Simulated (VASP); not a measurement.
# Cd (I4_1/amd) in VASP: relaxation of cell and atoms with PBEsol

Aim: the relaxation of cell and atoms of Cd with PBEsol.

Everything below comes from runs of VASP 6.6.1. Logs are shortened: lines on timing, memory, paths and dates and some standing lists are left out, and cuts for length are marked.

### 1 The cell of the first run

The structure is tetragonal, space group I4_1/amd (No. 141). Conventional cell: a = 5.717 Å, b = 5.717 Å, c = 2.886 Å, α = 90.00°, β = 90.00°, γ = 90.00°. Within 3.8 Å of Cd (site symmetry -4m2) lie 10 Cd at 2.89 to 3.59 Å.

### 2 Relaxation of cell and atoms, PBEsol

INCAR

```
SYSTEM = Cd
ALGO = Normal
EDIFF = 1E-6
EDIFFG = -0.01
ENCUT = 600
GGA = PS
IBRION = 2
ISIF = 3
ISMEAR = 0
LASPH = .TRUE.
LCHARG = .FALSE.
LREAL = .FALSE.
LWAVE = .FALSE.
NELM = 100
NSW = 80
PREC = Accurate
SIGMA = 0.1
```

KPOINTS

```
k-points
0
G
  16 16 16
  0 0 0
```

POSCAR

```
Cd
1.0
   -2.8584392528      2.8584392528      1.4429259457
    2.8584392528     -2.8584392528      1.4429259457
    2.8584392528      2.8584392528     -1.4429259457
Cd
2
Direct
    0.7500000000      0.2500000000      0.5000000000
    0.0000000000      0.0000000000      0.0000000000
```

Potentials or basis: VASP PAW PBE potentials, release 64 (Cd).

Command:

```
$ cat potpaw_PBE.64/Cd/POTCAR > POTCAR
$ mpirun -np 1 vasp_std > vasp.out
```

OUTCAR:

```text
SYSTEM = Cd
   EDIFF = 1E-6
   EDIFFG = -0.01
   ENCUT = 600
   GGA = PS
   IBRION = 2
   ISIF = 3
   ISMEAR = 0
   LASPH = .TRUE.
   LREAL = .FALSE.
   NELM = 100
   NSW = 80
   PREC = Accurate

 ion  position               nearest neighbor table
   1  0.750  0.250  0.500-   2 2.95   2 2.95   2 2.95   2 2.95   2 3.59   2 3.59   2 3.59   2 3.59

   2  0.000  0.000  0.000-   1 2.95   1 2.95   1 2.95   1 2.95   1 3.59   1 3.59   1 3.59   1 3.59

  LATTYP: Found a body centered tetragonal cell.
 ALAT       =     5.7168785056
 C/A-ratio  =     0.5047950361

  Lattice vectors:

 A1 = (  -2.8584392528,   2.8584392528,   1.4429259457)
 A2 = (   2.8584392528,  -2.8584392528,   1.4429259457)
 A3 = (   2.8584392528,   2.8584392528,  -1.4429259457)

Analysis of symmetry for initial positions (statically):
=====================================================================
 Subroutine PRICEL returns:
 Original cell was already a primitive cell.

 Routine SETGRP: Setting up the symmetry group for a
 body centered tetragonal supercell.

 Subroutine GETGRP returns: Found 16 space group operations
 (whereof  8 operations were pure point group operations)
 out of a pool of 16 trial point group operations.

The static configuration has the point symmetry D_2d.
 The point group associated with its full space group is D_4h.

Analysis of symmetry for dynamics (positions and initial velocities):
=====================================================================
 Subroutine PRICEL returns:
 Original cell was already a primitive cell.

 Routine SETGRP: Setting up the symmetry group for a
 body centered tetragonal supercell.

 Subroutine GETGRP returns: Found 16 space group operations
 (whereof  8 operations were pure point group operations)
 out of a pool of 16 trial point group operations.

The dynamic configuration has the point symmetry D_2d.
 The point group associated with its full space group is D_4h.

 Subroutine INISYM returns: Found 16 space group operations
 (whereof  8 operations are pure point group operations),
 and found     1 'primitive' translations

----------------------------------------------------------------------------------------

                                     Primitive cell

  volume of cell :      47.1587

  direct lattice vectors                    reciprocal lattice vectors
    -2.858439253  2.858439253  1.442925946     0.000000000  0.174920632  0.346518130
     2.858439253 -2.858439253  1.442925946     0.174920632  0.000000000  0.346518130
     2.858439253  2.858439253 -1.442925946     0.174920632  0.174920632  0.000000000

  length of vectors
     4.292247105  4.292247105  4.292247105     0.388164967  0.388164967  0.247375130

  position of ions in fractional coordinates (direct lattice)
     0.750000000  0.250000000  0.500000000
     0.000000000  0.000000000  0.000000000

  ion indices of the primitive-cell ions
   primitive index   ion index
                 1           1
                 2           2

----------------------------------------------------------------------------------------

 KPOINTS: k-points

Automatic generation of k-mesh.
 Grid dimensions read from file:
 generate k-points for:   16   16   16

 Generating k-lattice:

  Cartesian coordinates                     Fractional coordinates (reciprocal lattice)
     0.000000000  0.010932539  0.021657383     0.062500000  0.000000000  0.000000000
     0.010932539  0.000000000  0.021657383     0.000000000  0.062500000  0.000000000
     0.010932539  0.010932539  0.000000000     0.000000000  0.000000000  0.062500000

  Length of vectors
     0.024260310  0.024260310  0.015460946

[... 49 lines left out ...]
   LSORBIT =      F    spin-orbit coupling
   LASPH  =      T    aspherical Exc in radial PAW
   ENCUT  =  600.0 eV  44.10 Ry    6.64 a.u.   8.57  8.57  8.57*2*pi/ulx,y,z
   NELM   =    100;   NELMIN=  2; NELMDL= -5     # of ELM steps
   EDIFF  = 0.1E-05   stopping-criterion for ELM
   LREAL  =      F    real-space projection
   EDIFFG = -.1E-01   stopping-criterion for IOM
   NSW    =     80    number of steps for IOM
   IBRION =      2    ionic relax: 0-MD 1-quasi-New 2-CG
   NFREE  =      1    steps in history (QN), initial steepest desc. (CG)
   ISIF   =      3    stress and relaxation
   ISYM   =      2    0-nonsym 1-usesym 2-fastsym
   POTIM  = 0.5000    time-step for ionic-motion
   TEBEG  =    0.0;   TEEND  =   0.0 temperature during run
   PSTRESS=    0.0 pullay stress
   NELECT =      24.0000    total number of electrons
   NUPDOWN=      -1.0000    fix difference up-down
   EMIN   =  10.00;   EMAX   =-10.00  energy-range for DOS
   EFERMI =   0.00;   METHOD = LEGACY
   ISMEAR =     0;   SIGMA  =   0.10  broadening in eV -4-tet -1-fermi 0-gaus
   EFERMI_NEDOS =   21; number of points for ismear=-14 and -15
   IALGO  =     38    algorithm
   IMIX   =      4    mixing-type and parameters
     AMIX     =   0.40;   BMIX     =  1.00
     AMIX_MAG =   1.60;   BMIX_MAG =  1.00
  volume/ion in A,a.u.               =      23.58       159.12
  Fermi-wavevector in a.u.,A,eV,Ry     =   1.307047  2.469961 23.243816  1.708372
  Thomas-Fermi vector in A             =   2.437808
   LORBIT       =      0    0 simple, 1 ext, 2 COOP (PROOUT), +10 PAW based schemes
   GGA     = PS    functional components
   LHFCALC =     F    Hartree Fock is set to
   AEXX    =    0.0000 exact exchange contribution
   IVDW    =     0    specifies the selected vdW correction
   LEPSILON=     F    determine dielectric tensor
   LRPA    =     F    only Hartree local field effects (RPA)
 conjugate gradient relaxation of ions
 non-spin polarized calculation
 Gauss-broadening in eV      SIGMA  =   0.10
  energy-cutoff  :      600.00
  volume of cell :       47.16
 maximum number of plane-waves:      1605
   NGX = 17   NGY = 17   NGZ = 17

--------------------------------------- Ionic step        1  -------------------------------------------

 number of electron      24.0000002 magnetization

 Free energy of the ion-electron system (eV)
  ---------------------------------------------------
  ext. energy  EPLUGINS =         0.00000000
  ---------------------------------------------------
  free energy    TOTEN  =        -2.10849041 eV

  energy without entropy =       -2.10421371  energy(sigma->0) =       -2.10635206

------------------------ aborting loop because EDIFF is reached ----------------------------------------

  FORCE on cell =-STRESS in cart. coord.  units (eV):
  Direction    XX          YY          ZZ          XY          YZ          ZX
  --------------------------------------------------------------------------------------
  -------------------------------------------------------------------------------------
  Total        0.0409886      0.0409886      0.0656151      0.0000000      0.0000000      0.0000000
  in kB        1.3925541      1.3925541      2.2292176      0.0000000      0.0000000      0.0000000
  external PRESSURE =       1.6714419 kB  Pullay stress =       0.0000000 kB

 VOLUME and BASIS-vectors are now :
 -----------------------------------------------------------------------------
  energy-cutoff  :      600.00
  volume of cell :       47.16
      direct lattice vectors                 reciprocal lattice vectors
    -2.858439253  2.858439253  1.442925946     0.000000000  0.174920632  0.346518130
     2.858439253 -2.858439253  1.442925946     0.174920632  0.000000000  0.346518130
     2.858439253  2.858439253 -1.442925946     0.174920632  0.174920632  0.000000000

 POSITION                                       TOTAL-FORCE (eV/Angst)
 -----------------------------------------------------------------------------------
      0.00000      2.85844      0.72146         0.000000     -0.000000      0.000000
      0.00000      0.00000      0.00000        -0.000000      0.000000     -0.000000
 -----------------------------------------------------------------------------------
    total drift:                               -0.000000      0.000000     -0.000000

  FREE ENERGIE OF THE ION-ELECTRON SYSTEM (eV)
  ---------------------------------------------------
  free  energy   TOTEN  =        -2.1084904111 eV

  energy  without entropy=       -2.1042137111  energy(sigma->0) =       -2.10635206

--------------------------------------- Ionic step        2  -------------------------------------------

 number of electron      24.0000001 magnetization

 Free energy of the ion-electron system (eV)
  ---------------------------------------------------
  ext. energy  EPLUGINS =         0.00000000
  ---------------------------------------------------
  free energy    TOTEN  =        -2.10858704 eV

  energy without entropy =       -2.10434009  energy(sigma->0) =       -2.10646356

 E-fermi :   2.0378     XC(G=0): -10.6856

 val. band max:        2.0334529124   @ k =  -0.1875   0.0625   0.0000
 cond. band min:       2.0443879961   @ k =  -0.2500   0.5000   0.1875
 fundamental gap:      0.0109350838
 Fermi energy:         2.0378432974

 k-point     1 :       0.0000    0.0000    0.0000
  band No.  band energies     occupation
      1      -7.5116      2.00000
      2      -7.4299      2.00000
      3      -7.4229      2.00000
      4      -7.3888      2.00000
      5      -6.3169      2.00000
      6      -6.3169      2.00000
[... 433 lines left out ...]
      3      -7.4251      2.00000
      4      -7.3758      2.00000
      5      -6.3215      2.00000
      6      -6.3146      2.00000
[... 8 lines left out ...]
     15       8.1358      0.00000
     16      12.3333      0.00000

 [... further k-points ...]
[... 5 lines left out ...]
  --------------------------------------------------------------------------------------
  -------------------------------------------------------------------------------------
  Total        0.0100298      0.0100298      0.0199905      0.0000000      0.0000000      0.0000000
  in kB        0.3395444      0.3395444      0.6767467      0.0000000      0.0000000      0.0000000
  external PRESSURE =       0.4519452 kB  Pullay stress =       0.0000000 kB

 VOLUME and BASIS-vectors are now :
 -----------------------------------------------------------------------------
  energy-cutoff  :      600.00
  volume of cell :       47.33
      direct lattice vectors                 reciprocal lattice vectors
    -2.861265393  2.861265393  1.445209698     0.000000000  0.174747859  0.345970554
     2.861265393 -2.861265393  1.445209698     0.174747859  0.000000000  0.345970554
     2.861265393  2.861265393 -1.445209698     0.174747859  0.174747859  0.000000000

 POSITION                                       TOTAL-FORCE (eV/Angst)
 -----------------------------------------------------------------------------------
     -0.00000      2.86127      0.72260        -0.000000     -0.000000     -0.000000
      2.86127     -2.86127      1.44521         0.000000      0.000000      0.000000
 -----------------------------------------------------------------------------------
    total drift:                               -0.000000      0.000000     -0.000000

  FREE ENERGIE OF THE ION-ELECTRON SYSTEM (eV)
  ---------------------------------------------------
  free  energy   TOTEN  =        -2.1085870396 eV

  energy  without entropy=       -2.1043400874  energy(sigma->0) =       -2.10646356

 reached required accuracy - stopping structural energy minimisation
```

Wall time 4.8 min (1 thread of AMD EPYC 7R13 (Zen 3), shared host); peak memory 0.39 GiB.

What came out:

```
Free energy                            : -2.1086 eV
Relaxed volume                         : 23.66 Å³/atom
Relaxed cell                           : a = 4.297 Å, b = 4.297 Å, c = 4.297 Å, α = 96.50°, β = 96.50°, γ = 140.69°
Space group after relaxing (to 0.05 Å) : I4_1/amd (No. 141)
Energy gained by relaxing              : 0.0 meV/atom
Ionic steps                            : 2
Pressure after relaxing                : 0.0 GPa
Band gap on the k mesh                 : zero (band 12 reaches 5.78 eV, above the bottom of band 13 at -0.47 eV)
```

Final structure:
```
Cd
1.0
    -2.86127    2.86127    1.44521
     2.86127   -2.86127    1.44521
     2.86127    2.86127   -1.44521
Cd
2
Direct
  0.75000 0.25000 0.50000
  0.00000 0.00000 0.00000
```

Levels at points of the mesh, in eV from the Fermi level:
```tsv
k point	band 10	band 11	band 12	band 13	band 14	band 15
(0.00, 0.00, 0.00)	-8.17	-7.86	1.17	1.17	2.43	5.91
(0.50, 0.00, 0.00)	-7.88	-1.77	-1.20	2.06	3.06	3.64
(0.50, 0.50, 0.00)	-8.22	-5.51	-5.51	4.57	4.57	5.86
(0.50, 0.50, 0.50)	-8.32	-2.68	-2.68	-2.50	-2.50	11.83
```

Caveat: the PAW data sets were made with another functional, which shifts forces and pressure a little.
